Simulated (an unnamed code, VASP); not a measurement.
# Two plane-wave programs on WSe2

The input POSCAR:

```
WSe2
1.0
    3.2149895971      0.0000000000      0.0000000000
   -1.6074947985      2.8703738804      0.0000000000
    0.0000000000      0.0000000000     31.2377754424
W Se
1 2
Direct
    0.3345561012      0.6691122024      0.2881127056
    0.6660552827      0.3321105654      0.3418535140
    0.6660552827      0.3321105654      0.2343718972
```

INCAR.step1

```
ALGO = Normal
DIPOL = 0.5 0.5 0.288
EDIFF = 1E-4
ENCUT = 520
GGA = PE
IDIPOL = 3
ISMEAR = 0
LASPH = T
LCHARG = F
LDIPOL = T
LREAL = F
LWAVE = T
NBANDS = 20
NELM = 80
PREC = Accurate
SIGMA = 0.01
```

File INCAR.step2:

```
ALGO = Normal
DIPOL = 0.5 0.5 0.288
EDIFF = 1E-6
ENCUT = 520
IDIPOL = 3
ISIF = 2
ISMEAR = 0
ISTART = 1
LASPH = T
LCHARG = T
LDIPOL = T
LELF = T
LMIXTAU = T
LREAL = F
LVACPOTAV = T
LVHAR = T
LWAVE = F
METAGGA = R2SCAN
NBANDS = 20
NELM = 80
PREC = Accurate
SIGMA = 0.01
```

The input KPOINTS:

```
k-points
0
Gamma
  12 12 1
```

Input for the unnamed code:

```yaml
crystal:
  lattice:
    - [3.2149895971, 0.0, 0.0]
    - [-1.6074947985, 2.8703738804, 0.0]
    - [0.0, 0.0, 31.2377754424]
  atoms:
    - { symbol: W, position: [0.3345561012, 0.6691122024, 0.2881127056] }
    - { symbol: Se, position: [0.6660552827, 0.3321105654, 0.341853514] }
    - { symbol: Se, position: [0.6660552827, 0.3321105654, 0.2343718972] }
  periodic: [true, true, false]
kpoints:
  mp_grid: { grid: [12, 12, 1] }
  band_path:
    path:
      - [0.0, 0.0, 0.0]
      - [0.5, 0.0, 0.0]
      - [0.3333333333, 0.3333333333, 0.0]
      - [0.328125, 0.335938, 0.0]
      - [0.348958, -0.174479, 0.0]
    npoints: 1
hamiltonian:
  xc: r2scan
scf:
  occupations: { method: fixed }
  n_extra_bands: 4
output:
  forces: true
  stress: true
  eigenvalues: true
  write_density: true
  write_potential: true
  elf: true
  volumetric_format: npy
```

Change from the starting cell: uniaxial_x strain -3.0%.

Alike in both runs: task single point; functional r2SCAN; k mesh 12 × 12 × 1; no spin polarisation.

|  | VASP | unnamed code |
| --- | --- | --- |
| version | VASP 6.6.1 | unnamed code |
| potentials or method | VASP PAW PBE potentials, release 64 (W_sv, Se) | plane waves, PAW |
| plane-wave cutoff (eV) | 520 | 500 |
| occupations | gaussian, width 0.01 eV | fixed |
| valence electrons in the cell | 26 | 46 |

VASP gave:

- gap on the k mesh at the Fermi level (eV): 1.79
- rms of the force components (eV/Å): 0.023

Problem. Estimate the unnamed code's values.

Solution. gap on the k mesh at the Fermi level (eV): 1.79; rms of the force components (eV/Å): 0.000.

VASP's potentials were made for PBE, not for r2SCAN. Atom by atom the forces differ by 0.023 eV/Å (rms over components). VASP's potentials hold 26 valence electrons a cell and the unnamed code's 46, so a difference there can come from the potentials and not from the codes. The unnamed code's warnings: xc potential rough in thin density.

Spin-orbit coupling is off throughout.

Run times:

|  | unnamed code | VASP |
| --- | --- | --- |
| wall time | 33 s | not given |
| run on | 2 threads | 1 core |
| processor | AMD EPYC 7R13 (Zen 3) | Intel Xeon Platinum 8259CL (Skylake/Cascade Lake) |
| launch command | `dft run input.yaml --threads 2 --pin off --max-ram 20275MiB --backend cpu --events-out ev --progress --plain --runs-dir out` | `mpirun -np 1 vasp_std > vasp.out` |

Each time is that of a single run on a host shared with other jobs, which can slow it. A run may also have computed things that aren't shown. The unnamed code was a development build. These times show the scale of the cost.
